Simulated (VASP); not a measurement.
# SiO2 (P4_2/mnm) in VASP: settings compared

Aim: see how the results for SiO2 move with the level of theory and the settings. Levels: PBE+D3(BJ), BLYP, PBE. Tasks: single point.

Everything below comes from runs of VASP 6.6.1. Logs are shortened: lines on timing, memory, paths and dates and some standing lists are left out, and cuts for length are marked.

## Step 1: The cell of the first run

Symmetry: P4_2/mnm, No. 136, tetragonal system. Conventional cell: a = 4.175 Å, b = 4.175 Å, c = 2.673 Å, α = 90.00°, β = 90.00°, γ = 90.00°. Si (site symmetry mmm) has 6 O at 1.76 to 1.80 Å within 2.3 Å. Within 2.3 Å of O (site symmetry m2m) lie 3 Si at 1.76 to 1.80 Å and 1 O at 2.30 Å.

## Step 2: Single point, PBE+D3(BJ) (7.77 Å³/atom)

Input file INCAR:

```
PREC     = Accurate       # precision mode
ENCUT    = 600            # plane-wave cutoff, eV
EDIFF    = 1E-6           # SCF threshold, eV
ISMEAR   = 0              # smearing method
SIGMA    = 0.05           # smearing width, eV
LREAL    = False          # projectors in reciprocal space
LASPH    = True           # aspherical terms in the spheres
NELM     = 120            # most SCF steps
ALGO     = Normal         # electronic algorithm
ISIF     = 2              # what is computed and relaxed
LWAVE    = False          # write WAVECAR
LCHARG   = False          # write CHGCAR
GGA      = PE             # functional
IVDW     = 12             # dispersion correction
NBANDS   = 25             # bands
GGA_COMPAT= False
```

Input file KPOINTS:

```
regular mesh
0
Gamma
  6 6 8
```

Input file POSCAR:

```
SiO2
1.0
    4.1751848646      0.0000000000      0.0000000000
    0.0000000000      4.1751848646      0.0000000000
    0.0000000000      0.0000000000      2.6727918494
Si O
2 4
Direct
    0.0000000000      0.0000000000      0.0000000000
    0.5000000000      0.5000000000      0.5000000000
    0.3054347292      0.3054347292      0.0000000000
    0.1945652708      0.8054347292      0.5000000000
    0.6945652708      0.6945652708      0.0000000000
    0.8054347292      0.1945652708      0.5000000000
```

Potentials or basis: VASP PAW PBE potentials, release 64 (Si, O).

Run with:

```console
> cat potpaw_PBE.64/Si/POTCAR potpaw_PBE.64/O/POTCAR > POTCAR
> mpirun -np 1 vasp_std > vasp.out
```

OUTCAR:

```text
PREC = Accurate
   ENCUT = 600
   EDIFF = 1E-6
   ISMEAR = 0
   LREAL = False
   LASPH = True
   NELM = 120
   ISIF = 2
   GGA = PE
   IVDW = 12
 IVDW          = 12

 ion  position               nearest neighbor table
   1  0.000  0.000  0.000-   4 1.76   6 1.76   4 1.76   6 1.76   5 1.80   3 1.80
   2  0.500  0.500  0.500-   3 1.76   5 1.76   3 1.76   5 1.76   4 1.80   6 1.80
   3  0.305  0.305  0.000-   2 1.76   2 1.76   1 1.80
   4  0.195  0.805  0.500-   1 1.76   1 1.76   2 1.80
   5  0.695  0.695  0.000-   2 1.76   2 1.76   1 1.80
   6  0.805  0.195  0.500-   1 1.76   1 1.76   2 1.80

  LATTYP: Found a simple tetragonal cell.
 ALAT       =     4.1751848646
 C/A-ratio  =     0.6401613189

  Lattice vectors:

 A1 = (   4.1751848646,   0.0000000000,   0.0000000000)
 A2 = (   0.0000000000,   4.1751848646,   0.0000000000)
 A3 = (   0.0000000000,   0.0000000000,   2.6727918494)

Analysis of symmetry for initial positions (statically):
=====================================================================
 Subroutine PRICEL returns:
 Original cell was already a primitive cell.

 Routine SETGRP: Setting up the symmetry group for a
 simple tetragonal supercell.

 Subroutine GETGRP returns: Found 16 space group operations
 (whereof  8 operations were pure point group operations)
 out of a pool of 16 trial point group operations.

The static configuration has the point symmetry D_2h.
 The point group associated with its full space group is D_4h.

Analysis of symmetry for dynamics (positions and initial velocities):
=====================================================================
 Subroutine PRICEL returns:
 Original cell was already a primitive cell.

 Routine SETGRP: Setting up the symmetry group for a
 simple tetragonal supercell.

 Subroutine GETGRP returns: Found 16 space group operations
 (whereof  8 operations were pure point group operations)
 out of a pool of 16 trial point group operations.

The dynamic configuration has the point symmetry D_2h.
 The point group associated with its full space group is D_4h.

 Subroutine INISYM returns: Found 16 space group operations
 (whereof  8 operations are pure point group operations),
 and found     1 'primitive' translations

----------------------------------------------------------------------------------------

                                     Primitive cell

  volume of cell :      46.5926

  direct lattice vectors                    reciprocal lattice vectors
     4.175184865  0.000000000  0.000000000     0.239510353  0.000000000  0.000000000
     0.000000000  4.175184865  0.000000000     0.000000000  0.239510353  0.000000000
     0.000000000  0.000000000  2.672791849     0.000000000  0.000000000  0.374140620

  length of vectors
     4.175184865  4.175184865  2.672791849     0.239510353  0.239510353  0.374140620

  position of ions in fractional coordinates (direct lattice)
     0.000000000  0.000000000  0.000000000
     0.500000000  0.500000000  0.500000000
     0.305434729  0.305434729  0.000000000
     0.194565271  0.805434729  0.500000000
     0.694565271  0.694565271  0.000000000
     0.805434729  0.194565271  0.500000000

  ion indices of the primitive-cell ions
   primitive index   ion index
                 1           1
                 2           2
                 3           3
                 4           4
                 5           5
                 6           6

----------------------------------------------------------------------------------------

 KPOINTS: regular mesh

Automatic generation of k-mesh.
 Grid dimensions read from file:
 generate k-points for:    6    6    8

 Generating k-lattice:

  Cartesian coordinates                     Fractional coordinates (reciprocal lattice)
     0.039918392  0.000000000  0.000000000     0.166666667  0.000000000  0.000000000
     0.000000000  0.039918392  0.000000000     0.000000000  0.166666667  0.000000000
     0.000000000  0.000000000  0.046767578     0.000000000  0.000000000  0.125000000

  Length of vectors
     0.039918392  0.039918392  0.046767578

  Shift w.r.t. Gamma in fractional coordinates (k-lattice)
     0.000000000  0.000000000  0.000000000

 Subroutine IBZKPT returns following result:
 ===========================================

 Found     50 irreducible k-points:

 Following reciprocal coordinates:
            Coordinates               Weight
  0.000000  0.000000  0.000000      1.000000
  0.166667  0.000000  0.000000      4.000000
  0.333333  0.000000  0.000000      4.000000
  0.500000  0.000000  0.000000      2.000000
  0.166667  0.166667  0.000000      4.000000
  0.333333  0.166667  0.000000      8.000000
[... 16 lines left out ...]
  0.333333  0.000000  0.250000      8.000000
  0.500000  0.000000  0.250000      4.000000
 [... further k-points ...]
   k-points           NKPTS =     50   k-points in BZ     NKDIM =     50   number of bands    NBANDS=     25
   number of dos      NEDOS =    301   number of ions     NIONS =      6
   total plane-waves  NPLWV =  31104
   dimension x,y,z NGX =    36 NGY =   36 NGZ =   24
   dimension x,y,z NGXF=    72 NGYF=   72 NGZF=   48
   ions per type =               2   4
   NGX,Y,Z   is equivalent  to a cutoff of  14.33, 14.33, 14.93 a.u.
   NGXF,Y,Z  is equivalent  to a cutoff of  28.67, 28.67, 29.86 a.u.
 SYSTEM =  unknown system
   PREC   = accura    normal or accurate (medium, high low for compatibility)
   ISTART =      0    job   : 0-new  1-cont  2-samecut
   ICHARG =      2    charge: 1-file 2-atom 10-const
   ISPIN  =      1    spin polarized calculation?
   LNONCOLLINEAR =      F non collinear calculations
   LSORBIT =      F    spin-orbit coupling
   LASPH  =      T    aspherical Exc in radial PAW
   ENCUT  =  600.0 eV  44.10 Ry    6.64 a.u.   8.34  8.34  5.34*2*pi/ulx,y,z
   NELM   =    120;   NELMIN=  2; NELMDL= -5     # of ELM steps
   EDIFF  = 0.1E-05   stopping-criterion for ELM
   LREAL  =      F    real-space projection
   EDIFFG = 0.1E-04   stopping-criterion for IOM
   NSW    =      0    number of steps for IOM
   IBRION =     -1    ionic relax: 0-MD 1-quasi-New 2-CG
   NFREE  =      0    steps in history (QN), initial steepest desc. (CG)
   ISIF   =      2    stress and relaxation
   ISYM   =      2    0-nonsym 1-usesym 2-fastsym
   POTIM  = 0.5000    time-step for ionic-motion
   TEBEG  =    0.0;   TEEND  =   0.0 temperature during run
   PSTRESS=    0.0 pullay stress
   NELECT =      32.0000    total number of electrons
   NUPDOWN=      -1.0000    fix difference up-down
   EMIN   =  10.00;   EMAX   =-10.00  energy-range for DOS
   EFERMI =   0.00;   METHOD = LEGACY
   ISMEAR =     0;   SIGMA  =   0.05  broadening in eV -4-tet -1-fermi 0-gaus
   EFERMI_NEDOS =   21; number of points for ismear=-14 and -15
   IALGO  =     38    algorithm
   IMIX   =      4    mixing-type and parameters
     AMIX     =   0.40;   BMIX     =  1.00
     AMIX_MAG =   1.60;   BMIX_MAG =  1.00
  volume/ion in A,a.u.               =       7.77        52.40
  Fermi-wavevector in a.u.,A,eV,Ry     =   1.444395  2.729511 28.385520  2.086277
  Thomas-Fermi vector in A             =   2.562695
   LORBIT       =      0    0 simple, 1 ext, 2 COOP (PROOUT), +10 PAW based schemes
   GGA     = PE    functional components
   LHFCALC =     F    Hartree Fock is set to
   AEXX    =    0.0000 exact exchange contribution
   IVDW    =    12    specifies the selected vdW correction
   LEPSILON=     F    determine dielectric tensor
   LRPA    =     F    only Hartree local field effects (RPA)
 non-spin polarized calculation
 Gauss-broadening in eV      SIGMA  =   0.05
  energy-cutoff  :      600.00
  volume of cell :       46.59
 maximum number of plane-waves:      1584
 NGX is ok and might be reduce to    36

 number of electron      31.9999999 magnetization

 Free energy of the ion-electron system (eV)
  ---------------------------------------------------
  ext. energy  EPLUGINS =         0.00000000
  ---------------------------------------------------
  free energy    TOTEN  =       -46.27669130 eV

  energy without entropy =      -46.27669130  energy(sigma->0) =      -46.27669130

 E-fermi :   8.5565     XC(G=0): -12.2708

 val. band max:        8.2450742618   @ k =   0.0000   0.0000   0.0000
 cond. band min:      13.8066516515   @ k =   0.0000   0.0000   0.0000
 fundamental gap:      5.5615773898
 Fermi energy:         8.5565334325

 k-point     1 :       0.0000    0.0000    0.0000
  band No.  band energies     occupation
      1     -14.3297      2.00000
      2     -10.7047      2.00000
      3     -10.7047      2.00000
      4     -10.4300      2.00000
      5      -2.6805      2.00000
      6       1.8029      2.00000
[... 17 lines left out ...]
     24      22.5785      0.00000
     25      24.1057      0.00000

 k-point     2 :       0.1667    0.0000    0.0000
  band No.  band energies     occupation
      1     -14.1839      2.00000
      2     -11.3523      2.00000
      3     -10.6305      2.00000
      4     -10.0941      2.00000
      5      -2.4772      2.00000
      6       1.0651      2.00000
[... 17 lines left out ...]
     24      21.9953      0.00000
     25      23.8636      0.00000

 k-point     3 :       0.3333    0.0000    0.0000
  band No.  band energies     occupation
      1     -13.7574      2.00000
      2     -12.2432      2.00000
      3     -10.4310      2.00000
      4     -10.0120      2.00000
      5      -1.9204      2.00000
      6      -0.0629      2.00000
[... 552 lines left out ...]
 k-point    23 :       0.3333    0.0000    0.2500
  band No.  band energies     occupation
      1     -13.0106      2.00000
      2     -11.6933      2.00000
      3     -10.1711      2.00000
      4      -9.9798      2.00000
      5      -1.4301      2.00000
      6       0.3967      2.00000
[... 17 lines left out ...]
     24      21.1548      0.00000
     25      22.0454      0.00000

 k-point    24 :       0.5000    0.0000    0.2500
  band No.  band energies     occupation
      1     -12.4157      2.00000
      2     -12.4157      2.00000
      3     -10.0422      2.00000
      4     -10.0422      2.00000
      5      -0.4961      2.00000
      6      -0.4961      2.00000
[... 17 lines left out ...]
     24      21.1777      0.00000
     25      21.9889      0.00000

 [... further k-points ...]

------------------------ aborting loop because EDIFF is reached ----------------------------------------

 Edisp (eV)   -1.44156

 E8    (eV) :    -0.4958

  FORCE on cell =-STRESS in cart. coord.  units (eV):
  Direction    XX          YY          ZZ          XY          YZ          ZX
  --------------------------------------------------------------------------------------
  -------------------------------------------------------------------------------------
  Total       1.34694     1.34694     1.54855     0.00000     0.00000     0.00000
  in kB      46.31731    46.31731    53.25011     0.00000     0.00000     0.00000
  external pressure =       48.63 kB  Pullay stress =        0.00 kB

 VOLUME and BASIS-vectors are now :
 -----------------------------------------------------------------------------
  energy-cutoff  :      600.00
  volume of cell :       46.59
      direct lattice vectors                 reciprocal lattice vectors
     4.175184865  0.000000000  0.000000000     0.239510353  0.000000000  0.000000000
     0.000000000  4.175184865  0.000000000     0.000000000  0.239510353  0.000000000
     0.000000000  0.000000000  2.672791849     0.000000000  0.000000000  0.374140620

 POSITION                                       TOTAL-FORCE (eV/Angst)
 -----------------------------------------------------------------------------------
      0.00000      0.00000      0.00000         0.000000      0.000000      0.000000
      2.08759      2.08759      1.33640         0.000000      0.000000      0.000000
      1.27525      1.27525      0.00000        -0.009750     -0.009750      0.000000
      0.81235      3.36284      1.33640         0.009750     -0.009750      0.000000
      2.89994      2.89994      0.00000         0.009750      0.009750      0.000000
      3.36284      0.81235      1.33640        -0.009750      0.009750      0.000000
 -----------------------------------------------------------------------------------
    total drift:                                0.000000     -0.000000     -0.000000

  FREE ENERGIE OF THE ION-ELECTRON SYSTEM (eV)
  ---------------------------------------------------
  free  energy   TOTEN  =       -47.7182539463 eV

  energy  without entropy=      -47.7182539463  energy(sigma->0) =      -47.71825395
```

Wall time 55 s (1 thread of Intel Xeon 8481C, shared host); peak memory 0.22 GiB.

Results:

| Quantity | Value |
| --- | --- |
| Free energy | -47.7183 eV |
| Pressure | 4.9 GPa |
| Largest force | 0.014 eV/Å |
| Band gap on the k mesh | 5.56 eV |
| Dispersion energy per atom | -0.240 eV |

Forces on the atoms (eV/Å):
```
Si   0.000  0.000  0.000
Si   0.000  0.000  0.000
O   -0.010 -0.010  0.000
O    0.010 -0.010  0.000
O    0.010  0.010  0.000
O   -0.010  0.010  0.000
```

Levels at points of the mesh, in eV from the valence-band top:
| k point | band 12 | band 13 | band 14 | band 15 | band 16 | band 17 | band 18 | band 19 | band 20 | band 21 |
| --- | --- | --- | --- | --- | --- | --- | --- | --- | --- | --- |
| (0.00, 0.00, 0.00) | -3.15 | -2.51 | -0.88 | -0.88 | 0.00 | 5.56 | 6.67 | 8.45 | 8.45 | 11.10 |
| (0.50, 0.00, 0.00) | -3.89 | -2.69 | -2.69 | -1.06 | -1.06 | 7.71 | 7.71 | 9.04 | 9.04 | 11.09 |
| (0.50, 0.50, 0.00) | -3.28 | -2.70 | -2.70 | -2.28 | -2.28 | 7.41 | 7.41 | 10.04 | 10.04 | 13.24 |
| (0.00, 0.00, 0.50) | -4.66 | -3.09 | -3.09 | -2.67 | -2.67 | 9.08 | 9.08 | 12.62 | 12.62 | 12.84 |
| (0.50, 0.00, 0.50) | -4.00 | -2.28 | -2.28 | -1.76 | -1.76 | 8.76 | 8.76 | 9.88 | 9.88 | 12.28 |
| (0.50, 0.50, 0.50) | -4.52 | -1.74 | -1.74 | -1.56 | -1.56 | 7.14 | 7.14 | 11.06 | 11.06 | 11.65 |

Caveat: three body term missing; the cell stands under pressure. Expect the measured gap to be larger: semilocal functionals such as PBE lack the derivative discontinuity.

## Step 3: Single point, BLYP (7.88 Å³/atom)

This run uses another cell than the first one, of 7.88 Å³/atom.

Input file INCAR:

```
SYSTEM = SiO2
PREC = Accurate
ENCUT = 600
EDIFF = 1E-6
ISMEAR = 0
SIGMA = 0.05
LREAL = .FALSE.
LASPH = .TRUE.
NELM = 120
ALGO = Normal
ISIF = 2
LWAVE = .FALSE.
LCHARG = .FALSE.
GGA = B5
ALDAX = 1.0
AGGAX = 1.0
AGGAC = 1.0
ALDAC = 0.0
NBANDS = 25
GGA_COMPAT = .FALSE.
```

Input file KPOINTS:

```
regular mesh
0
G
  6 6 8
  0 0 0
```

Input file POSCAR:

```
SiO2
1.0
    4.1976912563      0.0000000000      0.0000000000
    0.0000000000      4.1976912563      0.0000000000
    0.0000000000      0.0000000000      2.6836540489
Si O
2 4
Direct
    0.0000000000      0.0000000000      0.0000000000
    0.5000000000      0.5000000000      0.5000000000
    0.3060402092      0.3060402092      0.0000000000
    0.1939597908      0.8060402092      0.5000000000
    0.6939597908      0.6939597908      0.0000000000
    0.8060402092      0.1939597908      0.5000000000
```

Potentials or basis: VASP PAW PBE potentials, release 64 (Si, O).

Run with:

```console
> cat potpaw_PBE.64/Si/POTCAR potpaw_PBE.64/O/POTCAR > POTCAR
> mpirun -np 1 vasp_std > vasp.out
```

Wall time 70 s (1 thread of Intel Xeon 8481C, shared host); peak memory 0.2 GiB.

It converged, with:

```yaml
Free_energy: -43.6833 eV
Pressure: 12.0 GPa
Largest_force: 0.039 eV/Å
Band_gap_on_the_k_mesh: 5.49 eV
```

Forces in eV/Å, atoms in the order of the input:
```
Si   0.000  0.000  0.000
Si   0.000  0.000  0.000
O   -0.027 -0.027  0.000
O    0.027 -0.027  0.000
O    0.027  0.027  0.000
O   -0.027  0.027  0.000
```

Stress tensor (GPa, compression positive):
```
11.65  0.00  0.00
 0.00 11.65  0.00
 0.00  0.00 12.77
```

Levels at points of the mesh, in eV from the valence-band top:
```
           k point  band 13  band 14  band 15  band 16  band 17  band 18  band 19  band 20
(0.00, 0.00, 0.00)    -2.51    -0.87    -0.87     0.00     5.49     6.86     8.61     8.61
(0.50, 0.00, 0.00)    -2.65    -2.65    -1.03    -1.03     7.65     7.65     9.19     9.19
(0.50, 0.50, 0.00)    -2.60    -2.60    -2.18    -2.18     7.36     7.36    10.09    10.09
(0.00, 0.00, 0.50)    -2.94    -2.94    -2.57    -2.57     8.94     8.94    12.73    12.73
(0.50, 0.00, 0.50)    -2.22    -2.22    -1.70    -1.70     8.74     8.74     9.94     9.94
(0.50, 0.50, 0.50)    -1.71    -1.71    -1.50    -1.50     7.14     7.14    11.14    11.14
```

Caveat: the cell stands under pressure; the PAW data sets were made with another functional, which shifts forces and pressure a little. A k mesh can miss the band edges.

## Step 4: Single point, PBE+D3(BJ) (7.92 Å³/atom)

This run uses another cell than the first one, of 7.92 Å³/atom.

Input file INCAR:

```
ALGO     = Normal         # electronic algorithm
EDIFF    = 1E-6           # SCF threshold, eV
ENCUT    = 600            # plane-wave cutoff, eV
GGA      = PE             # functional
GGA_COMPAT= False        
ISIF     = 2              # what is computed and relaxed
ISMEAR   = 0              # smearing method
IVDW     = 12             # dispersion correction
LASPH    = True           # aspherical terms in the spheres
LCHARG   = True           # write CHGCAR
LELF     = True           # ELF
LREAL    = False          # projectors in reciprocal space
LVHAR    = True         
LWAVE    = False          # write WAVECAR
NBANDS   = 25             # bands
NELM     = 120            # most SCF steps
PREC     = Accurate       # precision mode
SIGMA    = 0.05           # smearing width, eV
```

Input file KPOINTS:

```
k-points
0
Gamma
  6 6 8
```

Input file POSCAR:

```
SiO2
1.0
    4.2089905300      0.0000000000      0.0000000000
    0.0000000000      4.2089905300      0.0000000000
    0.0000000000      0.0000000000      2.6837038198
Si O
2 4
Direct
    0.0000000000      0.0000000000      0.0000000000
    0.5000000000      0.5000000000      0.5000000000
    0.3062564778      0.3062564778      0.0000000000
    0.1937435222      0.8062564778      0.5000000000
    0.6937435222      0.6937435222      0.0000000000
    0.8062564778      0.1937435222      0.5000000000
```

Run with:

```console
> cat potpaw_PBE.64/Si/POTCAR potpaw_PBE.64/O/POTCAR > POTCAR
> mpirun -np 1 vasp_std > vasp.out
```

Run time: 34 s. Hardware: 1 thread of Intel Xeon 8481C, shared host; peak memory 0.22 GiB.

The run converged. Its results:

| Property | Result |
| --- | --- |
| Free energy | -47.7325 eV |
| Pressure | -1.0 GPa |
| Largest force | 0.016 eV/Å |
| Band gap on the k mesh | 5.25 eV |
| Dispersion energy per atom | -0.235 eV |

Forces in eV/Å, atoms in the order of the input:
```
Si   0.000  0.000  0.000
Si   0.000  0.000  0.000
O   -0.011 -0.011  0.000
O    0.011 -0.011  0.000
O    0.011  0.011  0.000
O   -0.011  0.011  0.000
```

Stress tensor (GPa, compression positive):
```
-1.17  0.00  0.00
 0.00 -1.17  0.00
 0.00  0.00 -0.59
```

Levels at points of the mesh, in eV from the valence-band top:
```
           k point  band 12  band 13  band 14  band 15  band 16  band 17  band 18  band 19  band 20  band 21
(0.00, 0.00, 0.00)    -3.08    -2.50    -0.86    -0.86     0.00     5.25     6.63     8.35     8.35    11.09
(0.50, 0.00, 0.00)    -3.78    -2.65    -2.65    -1.05    -1.05     7.47     7.47     8.94     8.94    10.91
(0.50, 0.50, 0.00)    -3.20    -2.61    -2.61    -2.21    -2.21     7.18     7.18     9.88     9.88    12.92
(0.00, 0.00, 0.50)    -4.55    -2.97    -2.97    -2.61    -2.61     8.82     8.82    12.45    12.45    12.48
(0.50, 0.00, 0.50)    -3.89    -2.24    -2.24    -1.71    -1.71     8.57     8.57     9.63     9.63    12.18
(0.50, 0.50, 0.50)    -4.42    -1.73    -1.73    -1.51    -1.51     6.94     6.94    10.85    10.85    11.62
```

Caveat: three body term missing.

[end of part 1 of 2]
